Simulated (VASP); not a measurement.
# H2CSO in VASP: a series of runs

H2CSO is run at these levels: PBEsol; tasks: single point.

Program: VASP 6.6.1. These are calculated values, not measurements. Logs are shortened: lines on timing, memory, paths and dates and some standing lists are left out, and cuts for length are marked.

## Step 1: The cell of the first run

The cell holds a disordered packing, 25 atoms: a = 7.982 Å, b = 7.982 Å, c = 7.982 Å, α = 90.00°, β = 90.00°, γ = 90.00°.

## Step 2: Single point, PBEsol

The input, INCAR:

```
  ALGO = Normal
  EDIFF = 1E-6
  ENCUT = 1000
  GGA = PS
  GGA_COMPAT = False
  ISIF = 2
  ISMEAR = -1
  LASPH = True
  LCHARG = False
  LREAL = Auto
  LWAVE = False
  NBANDS = 63
  NELM = 120
  PREC = Accurate
  SIGMA = 0.02
```

The input, KPOINTS:

```
k-points
0
Gamma
  1 1 1
```

The input, POSCAR:

```
H2CSO
1.0
    7.9817290000      0.0000000000      0.0000000000
    0.0000000000      7.9817290000      0.0000000000
    0.0000000000      0.0000000000      7.9817290000
O C S H
5 5 5 10
Direct
    0.8273771259      0.2375550460      0.1465597241
    0.5194237990      0.0214239296      0.6475915181
    0.3415926549      0.6941603755      0.4048997404
   -0.0343284018      0.2586156458      0.7061001445
    0.2737251540      1.0412906777      0.8309477809
    0.8592248622      0.3735280915      0.1944190288
    0.5492794857      0.1538137915      0.6085273003
    0.3947766205      0.7668889786      0.2911775130
    0.0483980351      0.3714608702      0.7383237391
    0.1513331259      0.9688377042      0.8020317402
    0.8989656251      0.5573604416      0.2613719408
    0.5895213932      0.3307428754      0.5498056875
    0.4605267856      0.8733696671      0.1381906101
    0.1640246117      0.5202131017      0.7828003181
   -0.0140320474      0.8610540398      0.7775007144
   -0.0190434930      0.9261401884      0.4384764253
   -0.0906821066      0.9335696564      0.3668753975
    0.1692365150      0.0782787789      0.1450187046
    0.0901057904      0.0747958243      0.1810885837
    0.3958666099      0.3982094606      0.1398569157
    0.3880863407      0.4895681124      0.1414104638
    0.7525061299      0.6193394940      0.5938562935
    0.7074031203      0.6342736016      0.6685644176
    0.7016900724      0.4186436297      0.9348099892
    0.6973677007      0.4776283434      0.8537498580
```

Potentials or basis: VASP PAW PBE potentials, release 64 (O_h, C_h, S, H_h).

Started as:

```sh
cat potpaw_PBE.64/O_h/POTCAR potpaw_PBE.64/C_h/POTCAR potpaw_PBE.64/S/POTCAR potpaw_PBE.64/H_h/POTCAR > POTCAR
mpirun -np 1 vasp_gam > vasp.out
```

OUTCAR:

```text
EDIFF = 1E-6
   ENCUT = 1000
   GGA = PS
   ISIF = 2
   ISMEAR = -1
   LASPH = True
   LREAL = Auto
   NELM = 120
   PREC = Accurate

 ion  position               nearest neighbor table
   1  0.827  0.238  0.147-   6 1.18
   2  0.519  0.021  0.648-   7 1.13
   3  0.342  0.694  0.405-   8 1.16
   4  0.966  0.259  0.706-   9 1.15
   5  0.274  0.041  0.831-  10 1.16
   6  0.859  0.374  0.194-   1 1.18  11 1.59
   7  0.549  0.154  0.609-   2 1.13  12 1.52
   8  0.395  0.767  0.291-   3 1.16  13 1.58
   9  0.048  0.371  0.738-   4 1.15  14 1.55
  10  0.151  0.969  0.802-   5 1.16  15 1.59
  11  0.899  0.557  0.261-   6 1.59
  12  0.590  0.331  0.550-   7 1.52
  13  0.461  0.873  0.138-   8 1.58
  14  0.164  0.520  0.783-   9 1.55
  15  0.986  0.861  0.778-  10 1.59
  16  0.981  0.926  0.438-  17 0.81
  17  0.909  0.934  0.367-  16 0.81
  18  0.169  0.078  0.145-  19 0.69
  19  0.090  0.075  0.181-  18 0.69
  20  0.396  0.398  0.140-  21 0.73
  21  0.388  0.490  0.141-  20 0.73
  22  0.753  0.619  0.594-  23 0.71
  23  0.707  0.634  0.669-  22 0.71
  24  0.702  0.419  0.935-  25 0.80
  25  0.697  0.478  0.854-  24 0.80

  LATTYP: Found a simple cubic cell.
 ALAT       =     7.9817290000

  Lattice vectors:

 A1 = (   7.9817290000,   0.0000000000,   0.0000000000)
 A2 = (   0.0000000000,   7.9817290000,   0.0000000000)
 A3 = (   0.0000000000,   0.0000000000,   7.9817290000)

Analysis of symmetry for initial positions (statically):
=====================================================================
 Subroutine PRICEL returns:
 Original cell was already a primitive cell.

 Routine SETGRP: Setting up the symmetry group for a
 simple cubic supercell.

 Subroutine GETGRP returns: Found  1 space group operations
 (whereof  1 operations were pure point group operations)
 out of a pool of 48 trial point group operations.

The static configuration has the point symmetry C_1 .

Analysis of symmetry for dynamics (positions and initial velocities):
=====================================================================
 Subroutine PRICEL returns:
 Original cell was already a primitive cell.

 Routine SETGRP: Setting up the symmetry group for a
 simple cubic supercell.

 Subroutine GETGRP returns: Found  1 space group operations
 (whereof  1 operations were pure point group operations)
 out of a pool of 48 trial point group operations.

The dynamic configuration has the point symmetry C_1 .

 Subroutine INISYM returns: Found  1 space group operations
 (whereof  1 operations are pure point group operations),
 and found     1 'primitive' translations

----------------------------------------------------------------------------------------

                                     Primitive cell

  volume of cell :     508.5000

  direct lattice vectors                    reciprocal lattice vectors
     7.981729000  0.000000000  0.000000000     0.125286138  0.000000000  0.000000000
     0.000000000  7.981729000  0.000000000     0.000000000  0.125286138  0.000000000
     0.000000000  0.000000000  7.981729000     0.000000000  0.000000000  0.125286138

  length of vectors
     7.981729000  7.981729000  7.981729000     0.125286138  0.125286138  0.125286138

  position of ions in fractional coordinates (direct lattice)
     0.827377126  0.237555046  0.146559724
     0.519423799  0.021423930  0.647591518
     0.341592655  0.694160375  0.404899740
     0.965671598  0.258615646  0.706100144
     0.273725154  0.041290678  0.830947781
     0.859224862  0.373528091  0.194419029
[... 17 lines left out ...]
     0.701690072  0.418643630  0.934809989
     0.697367701  0.477628343  0.853749858

  ion indices of the primitive-cell ions
   primitive index   ion index
                 1           1
                 2           2
                 3           3
                 4           4
                 5           5
                 6           6
[... 17 lines left out ...]
                24          24
                25          25

----------------------------------------------------------------------------------------

 KPOINTS: k-points

Automatic generation of k-mesh.
 Grid dimensions read from file:
 generate k-points for:    1    1    1

 Generating k-lattice:

  Cartesian coordinates                     Fractional coordinates (reciprocal lattice)
     0.125286138  0.000000000  0.000000000     1.000000000  0.000000000  0.000000000
     0.000000000  0.125286138  0.000000000     0.000000000  1.000000000  0.000000000
     0.000000000  0.000000000  0.125286138     0.000000000  0.000000000  1.000000000

  Length of vectors
     0.125286138  0.125286138  0.125286138

  Shift w.r.t. Gamma in fractional coordinates (k-lattice)
     0.000000000  0.000000000  0.000000000

 Subroutine IBZKPT returns following result:
 ===========================================

 Found      1 irreducible k-points:

 Following reciprocal coordinates:
            Coordinates               Weight
  0.000000  0.000000  0.000000      1.000000
   k-points           NKPTS =      1   k-points in BZ     NKDIM =      1   number of bands    NBANDS=     63
   number of dos      NEDOS =    301   number of ions     NIONS =     25
   total plane-waves  NPLWV = 592704
   dimension x,y,z NGX =    84 NGY =   84 NGZ =   84
   dimension x,y,z NGXF=   168 NGYF=  168 NGZF=  168
   ions per type =               5   5   5  10
   NGX,Y,Z   is equivalent  to a cutoff of  17.50, 17.50, 17.50 a.u.
   NGXF,Y,Z  is equivalent  to a cutoff of  34.99, 34.99, 34.99 a.u.
 SYSTEM =  unknown system
   PREC   = accura    normal or accurate (medium, high low for compatibility)
   ISTART =      0    job   : 0-new  1-cont  2-samecut
   ICHARG =      2    charge: 1-file 2-atom 10-const
   ISPIN  =      1    spin polarized calculation?
   LNONCOLLINEAR =      F non collinear calculations
   LSORBIT =      F    spin-orbit coupling
   LASPH  =      T    aspherical Exc in radial PAW
   ENCUT  = 1000.0 eV  73.50 Ry    8.57 a.u.  20.58 20.58 20.58*2*pi/ulx,y,z
   NELM   =    120;   NELMIN=  2; NELMDL= -5     # of ELM steps
   EDIFF  = 0.1E-05   stopping-criterion for ELM
   LREAL  =      T    real-space projection
   EDIFFG = 0.1E-04   stopping-criterion for IOM
   NSW    =      0    number of steps for IOM
   IBRION =     -1    ionic relax: 0-MD 1-quasi-New 2-CG
   NFREE  =      0    steps in history (QN), initial steepest desc. (CG)
   ISIF   =      2    stress and relaxation
   ISYM   =      2    0-nonsym 1-usesym 2-fastsym
   POTIM  = 0.5000    time-step for ionic-motion
   TEBEG  =    0.0;   TEEND  =   0.0 temperature during run
   PSTRESS=    0.0 pullay stress
   NELECT =      90.0000    total number of electrons
   NUPDOWN=      -1.0000    fix difference up-down
   EMIN   =  10.00;   EMAX   =-10.00  energy-range for DOS
   EFERMI =   0.00;   METHOD = LEGACY
   ISMEAR =    -1;   SIGMA  =   0.02  broadening in eV -4-tet -1-fermi 0-gaus
   EFERMI_NEDOS =   21; number of points for ismear=-14 and -15
   IALGO  =     38    algorithm
   IMIX   =      4    mixing-type and parameters
     AMIX     =   0.40;   BMIX     =  1.00
     AMIX_MAG =   1.60;   BMIX_MAG =  1.00
  volume/ion in A,a.u.               =      20.34       137.26
  Fermi-wavevector in a.u.,A,eV,Ry     =   0.919162  1.736964 11.495000  0.844859
  Thomas-Fermi vector in A             =   2.044325
   LORBIT       =      0    0 simple, 1 ext, 2 COOP (PROOUT), +10 PAW based schemes
   GGA     = PS    functional components
   LHFCALC =     F    Hartree Fock is set to
   AEXX    =    0.0000 exact exchange contribution
   IVDW    =     0    specifies the selected vdW correction
   LEPSILON=     F    determine dielectric tensor
   LRPA    =     F    only Hartree local field effects (RPA)
 non-spin polarized calculation
  energy-cutoff  :     1000.00
  volume of cell :      508.50
 maximum number of plane-waves:     18189
 NGX is ok and might be reduce to    84
   NGX = 41   NGY = 41   NGZ = 41

 number of electron      90.0000002 magnetization

 Free energy of the ion-electron system (eV)
  ---------------------------------------------------
  ext. energy  EPLUGINS =         0.00000000
  ---------------------------------------------------
  free energy    TOTEN  =      -134.71363637 eV

  energy without entropy =     -134.71363637  energy(sigma->0) =     -134.71363637

 E-fermi :  -2.3616     XC(G=0):  -6.2722

 val. band max:       -2.9029719392   @ k =   0.0000   0.0000   0.0000
 cond. band min:       1.5558000567   @ k =   0.0000   0.0000   0.0000
 fundamental gap:      4.4587719959
 Fermi energy:        -2.3616103287

 k-point     1 :       0.0000    0.0000    0.0000
  band No.  band energies     occupation
      1     -24.9620      2.00000
      2     -24.7502      2.00000
      3     -24.7473      2.00000
      4     -24.6671      2.00000
      5     -24.5511      2.00000
      6     -16.6190      2.00000
[... 49 lines left out ...]
     56       3.1260      0.00000
     57       3.5893      0.00000
 [bands above 57 left out]

------------------------ aborting loop because EDIFF is reached ----------------------------------------

  FORCE on cell =-STRESS in cart. coord.  units (eV):
  Direction    XX          YY          ZZ          XY          YZ          ZX
  --------------------------------------------------------------------------------------
  -------------------------------------------------------------------------------------
  Total        3.9856089      8.1171112      2.2477454      1.7345947     -1.8678004     -2.4935535
  in kB       12.5578222     25.5753240      7.0821768      5.4653460     -5.8850495     -7.8566669
  external PRESSURE =      15.0717743 kB  Pullay stress =       0.0000000 kB

 VOLUME and BASIS-vectors are now :
 -----------------------------------------------------------------------------
  energy-cutoff  :     1000.00
  volume of cell :      508.50
      direct lattice vectors                 reciprocal lattice vectors
     7.981729000  0.000000000  0.000000000     0.125286138  0.000000000  0.000000000
     0.000000000  7.981729000  0.000000000     0.000000000  0.125286138  0.000000000
     0.000000000  0.000000000  7.981729000     0.000000000  0.000000000  0.125286138

 POSITION                                       TOTAL-FORCE (eV/Angst)
 -----------------------------------------------------------------------------------
      6.60390      1.89610      1.16980         0.266996      1.129956      0.363037
      4.14590      0.17100      5.16890        -0.573127     -4.394453      1.125233
      2.72650      5.54060      3.23180        -0.197451     -0.465517      0.607450
      7.70773      2.06420      5.63590        -1.616957     -1.911879     -0.606369
      2.18480      0.32957      6.63240         0.296363      0.630917      0.172916
      6.85810      2.98140      1.55180         0.006430      0.357205      0.352570
[... 17 lines left out ...]
      5.60070      3.34150      7.46140        -0.113506      0.752818     -1.016089
      5.56620      3.81230      6.81440         0.037040     -0.751091      1.063623
 -----------------------------------------------------------------------------------
    total drift:                               -0.019341      0.011798     -0.010889

  FREE ENERGIE OF THE ION-ELECTRON SYSTEM (eV)
  ---------------------------------------------------
  free  energy   TOTEN  =      -134.7136363672 eV

  energy  without entropy=     -134.7136363672  energy(sigma->0) =     -134.71363637
```

It took 3 min on 1 thread of Intel Xeon Platinum 8488C (Sapphire Rapids), shared host; peak memory 1.1 GiB.

What came out:

```yaml
Free_energy: -134.7136 eV
Pressure: 1.5 GPa
Largest_force: 4.572 eV/Å
```

Forces in eV/Å, atoms in the order of the input:
```
O    0.267  1.130  0.363
O   -0.573 -4.394  1.125
O   -0.197 -0.466  0.607
O   -1.617 -1.912 -0.606
O    0.296  0.631  0.173
C    0.006  0.357  0.353
C    0.629  2.372 -0.985
C    0.418  1.088 -1.139
C    1.481  1.352  0.513
C   -1.969 -1.190  0.091
S   -0.252 -1.473 -0.600
S    0.218  1.754 -0.609
S   -0.114 -0.602  0.630
S    0.293  0.203  0.157
S    1.144  0.945  0.013
H   -1.046  0.065 -0.967
H    0.964 -0.094  0.916
H    2.413  0.132 -1.066
H   -2.375 -0.085  1.063
H    0.090 -1.032 -0.003
H   -0.067  0.950 -0.038
H    1.128 -0.231 -1.778
H   -1.062  0.499  1.739
H   -0.114  0.753 -1.016
H    0.037 -0.751  1.064
```

Caveat: the k points lie up to 0.79 Å⁻¹ apart; the PAW data sets were made with another functional, which shifts forces and pressure a little.

## Step 3: Single point, PBEsol

The input, INCAR:

```
PREC = Accurate
ENCUT = 1000
EDIFF = 1E-6
ISMEAR = -1
SIGMA = 0.02
LREAL = Auto
LASPH = T
NELM = 120
ALGO = Normal
ISIF = 2
LWAVE = F
LCHARG = F
GGA = PS
NBANDS = 63
GGA_COMPAT = F
```

The input, KPOINTS:

```
regular mesh
0
Gamma
  1 1 1
```

The input, POSCAR:

```
H2CSO
1.0
    7.9817290000      0.0000000000      0.0000000000
    0.0000000000      7.9817290000      0.0000000000
    0.0000000000      0.0000000000      7.9817290000
O C S H
5 5 5 10
Direct
    0.8658819387      0.2192440647      0.1107912679
    0.6054482708      0.0180884182      0.6115331172
    0.3407499359      0.7063502057      0.4040486172
   -0.0235250970      0.2555666729      0.6029088492
    0.2538120310      1.0677751016      0.8042874833
    0.8948728848      0.3539617116      0.1592186879
    0.5851936210      0.1613748621      0.5895396920
    0.4011526889      0.7779740226      0.2920787530
    0.0532938900      0.3469922772      0.6875446013
    0.1385402188      0.9775486225      0.8029250375
    0.9334725218      0.5348773238      0.2237721389
    0.5563241887      0.3529786850      0.5595394975
    0.4811170462      0.8742120776      0.1413862149
    0.1540107821      0.4692622233      0.8020409390
   -0.0152597173      0.8565847446      0.8007948929
   -0.0126873362      0.8932325432      0.3828520082
   -0.0123826303      0.9182445792      0.2905837666
    0.2554687864      0.1929875042      0.2692245588
    0.1809842040      0.1792063439      0.3270154787
    0.4111192785      0.4227893619      0.1590323114
    0.4885312538      0.4486492990      0.1090205840
    0.6911423611      0.7248425212      0.5569087146
    0.7272746841      0.6835228509      0.4778899540
    0.6607402048      0.6351957007      0.9059180374
    0.6693710892      0.5770837826      0.8304986967
```

Potentials or basis: VASP PAW PBE potentials, release 64 (O_h, C_h, S, H_h).

Started as:

```sh
cat potpaw_PBE.64/O_h/POTCAR potpaw_PBE.64/C_h/POTCAR potpaw_PBE.64/S/POTCAR potpaw_PBE.64/H_h/POTCAR > POTCAR
mpirun -np 1 vasp_gam > vasp.out
```

OUTCAR:

```text
PREC = Accurate
   ENCUT = 1000
   EDIFF = 1E-6
   ISMEAR = -1
   LREAL = Auto
   LASPH = T
   NELM = 120
   ISIF = 2
   GGA = PS

 ion  position               nearest neighbor table
   1  0.866  0.219  0.111-   6 1.17
   2  0.605  0.018  0.612-   7 1.17
   3  0.341  0.706  0.404-   8 1.17
   4  0.976  0.256  0.603-   9 1.17
   5  0.254  0.068  0.804-  10 1.17
   6  0.895  0.354  0.159-   1 1.17  11 1.56
   7  0.585  0.161  0.590-   2 1.17  12 1.57
   8  0.401  0.778  0.292-   3 1.17  13 1.56
   9  0.053  0.347  0.688-   4 1.17  14 1.56
[... 296 lines left out ...]
  Total       -0.3568781     -0.5893664     -0.7437243     -0.4395329     -0.0156947     -0.0193544
  in kB       -1.1244485     -1.8569706     -2.3433201     -1.3848764     -0.0494506     -0.0609818
  external PRESSURE =      -1.7749131 kB  Pullay stress =       0.0000000 kB

 VOLUME and BASIS-vectors are now :
 -----------------------------------------------------------------------------
  energy-cutoff  :     1000.00
  volume of cell :      508.50
      direct lattice vectors                 reciprocal lattice vectors
     7.981729000  0.000000000  0.000000000     0.125286138  0.000000000  0.000000000
     0.000000000  7.981729000  0.000000000     0.000000000  0.125286138  0.000000000
     0.000000000  0.000000000  7.981729000     0.000000000  0.000000000  0.125286138

 POSITION                                       TOTAL-FORCE (eV/Angst)
 -----------------------------------------------------------------------------------
      6.91123      1.74995      0.88431        -0.004527     -0.062460     -0.043936
      4.83252      0.14438      4.88109        -0.051932      0.102124     -0.001715
      2.71977      5.63790      3.22501        -0.029594     -0.037167      0.087600
      7.79396      2.03986      4.81226        -0.034038     -0.046100     -0.033620
      2.02586      0.54096      6.41960         0.001232      0.030111      0.000209
      7.14263      2.82523      1.27084         0.053751      0.303070      0.137997
[... 17 lines left out ...]
      5.27385      5.06996      7.23079         0.011189     -0.017486     -0.023223
      5.34274      4.60613      6.62882        -0.007263      0.018185      0.026498
 -----------------------------------------------------------------------------------
    total drift:                               -0.010932     -0.027504     -0.024827

  FREE ENERGIE OF THE ION-ELECTRON SYSTEM (eV)
  ---------------------------------------------------
  free  energy   TOTEN  =      -135.6550077810 eV

  energy  without entropy=     -135.6550077810  energy(sigma->0) =     -135.65500778
```

stdout:

```text
POSCAR found type information on POSCAR O C S H
 POSCAR found :  4 types and      25 ions
 scaLAPACK will be used
 -----------------------------------------------------------------------------
|                                                                             |
|                                                                             |
|     You enforced a specific xc type in the INCAR file but a different       |
|     I HOPE YOU KNOW WHAT YOU ARE DOING!                                     |
|                                                                             |
 -----------------------------------------------------------------------------

 LDA part: xc-table for (Slater+PW92), standard interpolation
 POSCAR, INCAR and KPOINTS ok, starting setup
 FFT: planning ... GRIDC
 FFT: planning ... GRID_SOFT
 FFT: planning ... GRID
 WAVECAR not read
 entering main loop
```

Run time: 2.5 min. Hardware: 1 thread of Intel Xeon Platinum 8375C at 2.90GHz (Ice Lake), shared host; peak memory 1.1 GiB.

Results:

| Property | Result |
| --- | --- |
| Free energy | -135.6550 eV |
| Pressure | -0.2 GPa |
| Largest force | 0.406 eV/Å |

Forces on the atoms (eV/Å):
```
O   -0.005 -0.062 -0.044
O   -0.052  0.102 -0.002
O   -0.030 -0.037  0.088
O   -0.034 -0.046 -0.034
O    0.001  0.030  0.000
C    0.054  0.303  0.138
C   -0.021  0.280 -0.051
C    0.125  0.179 -0.277
C    0.187  0.268  0.241
C   -0.294 -0.279 -0.004
S   -0.060 -0.250 -0.105
S    0.051 -0.371  0.080
S   -0.086 -0.118  0.186
S   -0.160 -0.162 -0.198
S    0.299  0.187 -0.021
H    0.000  0.004 -0.031
H   -0.006 -0.007  0.030
H   -0.026 -0.016  0.033
H    0.026  0.011 -0.010
H    0.093  0.017 -0.046
H   -0.080 -0.018  0.040
H    0.087 -0.061 -0.204
H   -0.075  0.044  0.189
H    0.011 -0.017 -0.023
H   -0.007  0.018  0.026
```

Caveat: the k points lie up to 0.79 Å⁻¹ apart; the PAW data sets were made with another functional, which shifts forces and pressure a little.

[end of part 1 of 2]
